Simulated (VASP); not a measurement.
Wanted: the native input for a VASP 6.6.1 run.

```yaml
Task: single point
Functional: PBE
Potentials_or_basis: VASP PAW PBE potentials, release 64 (Zr_sv, C)
Cutoff: 520 eV
k_mesh: 18 × 18 × 18
Occupations: gaussian, width 0.15 eV
Spin: no spin polarisation
Dipole_correction: no
Further_INCAR_settings: ALGO = Normal; EDIFF = 1e-06; NBANDS = 15
```

The structure of ZrC lies in POSCAR:

```
ZrC
1.0
    0.0000000000      2.3854631500      2.2797037000
    2.3854631500      0.0000000000      2.2797037000
    2.3854631500      2.3854631500      0.0000000000
Zr C
1 1
Direct
    0.5000000000      0.5000000000      0.5000000000
    0.0000000000      0.0000000000      0.0000000000
```

This cell differs from its parent crystal: strain +0.015 along x and y, -0.030 along z.

These files were run (other wordings do the same):

INCAR

```
PREC     = Accurate       # precision mode
ENCUT    = 520            # plane-wave cutoff, eV
EDIFF    = 1E-6           # SCF threshold, eV
ISMEAR   = 0              # smearing method
SIGMA    = 0.15           # smearing width, eV
LREAL    = F              # projectors in reciprocal space
LASPH    = T              # aspherical terms in the spheres
NELM     = 80             # most SCF steps
ALGO     = Normal         # electronic algorithm
ISIF     = 2              # what is computed and relaxed
LWAVE    = F              # write WAVECAR
LCHARG   = F              # write CHGCAR
GGA      = PE             # functional
NBANDS   = 15             # bands
```

KPOINTS

```
regular mesh
0
Gamma
  18 18 18
```

Potentials or basis: VASP PAW PBE potentials, release 64 (Zr_sv, C).

Command:

```sh
$ cat potpaw_PBE.64/Zr_sv/POTCAR potpaw_PBE.64/C/POTCAR > POTCAR
$ mpirun -np 1 vasp_std > vasp.out
```

It gave:

```yaml
Pressure: 2.5 GPa
Band_gap_on_the_k_mesh: zero (bands 8 and 9 overlap by 1.59 eV)
```

Caveat: the cell differs from its parent crystal (strain +0.015 along x and y, -0.030 along z); the stress differs along the axes, from -3 to 14 GPa.

It took 83 s on 1 thread of Intel(R) Xeon(R) 6975P-C (Granite Rapids) (shared host), peak memory 0.3 GiB.
